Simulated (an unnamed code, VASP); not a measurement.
## Two plane-wave programs on SiC

```
Si C
1.0
     1.53890   -2.66750    0.00000
     1.53890    2.66750    0.00000
     0.00000    0.00000   14.97068
Si C
6 6
Direct
  0.16666 0.83334 0.85772
  0.83334 0.16666 0.35772
  0.50011 0.49989 0.52451
  0.49989 0.50011 0.02451
  0.83344 0.16656 0.69122
  0.16656 0.83344 0.19122
  0.50018 0.49982 0.64981
  0.49982 0.50018 0.14981
  0.16662 0.83338 0.98268
  0.83338 0.16662 0.48268
  0.83340 0.16660 0.81619
  0.16660 0.83340 0.31619
```

Change from the starting cell: z stretched by -1 %.

Alike in both runs: task electric field gradients; functional PBE; k mesh 10 × 10 × 2; occupations fermi-dirac, width 0.02 eV; no spin polarisation.

```csv
,VASP,unnamed code
version,VASP 6.6.1,unnamed code
potentials or method,"VASP PAW PBE potentials, release 64 (Si, C)","plane-wave PAW, scalar-relativistic"
plane-wave cutoff (eV),520,420
valence electrons in the cell,48,48
```

|  | VASP | unnamed code | unnamed code less VASP |
| --- | --- | --- | --- |
| gap on the k mesh at the Fermi level (eV) | 2.03 | 2.03 | +0.002 |
| pressure (GPa) | 5.5 | 5.5 | +0.06 |
| traceless stress, the component that is largest in VASP (GPa) | 3.50 | 3.48 | -0.018 |
| rms of the force components (eV/Å) | 0.062 | 0.062 | +0.0001 |
| size of Vzz on the site where it differs most (V/Å²) | 1.2 | 1.1 | -0.10 |

Atom by atom the forces differ by 0.000 eV/Å (rms over components).

Time and hardware:

|  | VASP | unnamed code |
| --- | --- | --- |
| wall time | not given | 26 s |
| run on | 1 core | 1 thread |
| processor | Intel Xeon Platinum 8259CL (Skylake/Cascade Lake) | Intel Xeon Platinum 8259CL (Skylake/Cascade Lake) |
| launch command | `mpirun -np 1 vasp_std > vasp.out` | `dft run input.yaml --threads 1 --pin off --max-ram 3072MiB --backend cpu --events-out ev --progress --plain --runs-dir out` |

Each run was timed once on a host shared with other jobs, which can slow it. A run may also have computed things that aren't shown. The unnamed code was a development build. These times show the scale of the cost.
